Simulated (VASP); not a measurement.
Runs of VASP 6.6.1 on Al2O3. It takes space group Pnnm (No. 58, orthorhombic). Conventional cell: a = 4.614 Å, b = 9.563 Å, c = 3.120 Å, α = 90.00°, β = 90.00°, γ = 90.00°. Al (site symmetry m) has 4 O at 1.68 to 1.82 Å within 2.2 Å. O (site symmetry 2/m) has 2 Al at 1.68 Å within 2.2 Å. O (site symmetry m) has 3 Al at 1.82 Å within 2.4 Å. 

```csv
task,level,cell,k mesh,cutoff (eV),second try,gap on the mesh (eV),pressure (GPa),largest force (eV/Å)
single point,PBEsol,as given,6 × 3 × 9,520,-,3.42,-2.4,0.17
single point,r2SCAN,as given,6 × 3 × 9,520,-,(b),-4.2,0.21
single point,PBE,as given,10 × 5 × 15,520,-,(a),-0.1,0.19
relaxation of cell and atoms,PBEsol,relaxed,6 × 3 × 9,800,not_converged,3.39,0.0,0.01
```

Alike in all rows: potentials or basis VASP PAW PBE potentials, release 64 (Al, O); no spin polarisation; smearing fermi-dirac 0.05 eV.

Problem. Estimate the missing entries.

Solution. (a) 3.51; (b) 4.11.

Caveats: the PAW data sets were made with another functional, which shifts forces and pressure a little (at least some runs); the stress differs along the axes, from -6 to -0 GPa (at least some runs); the stress differs along the axes, from -8 to -2 GPa (at least some runs).

A k mesh can miss the band edges.

Wall-clock times with 10 atoms in the input: PBEsol single point, 76 s on one MPI rank; r2SCAN single point, 4.3 min on one MPI rank; PBE single point, 5.6 min on one MPI rank; PBEsol cell relaxation, 26 min on 4 MPI ranks. They ran on AMD EPYC 9R45 (Zen 5) or Intel Xeon 6975P-C (Granite Rapids). The times give a sense of scale, and aren't a controlled comparison. The hosts were shared with other jobs.
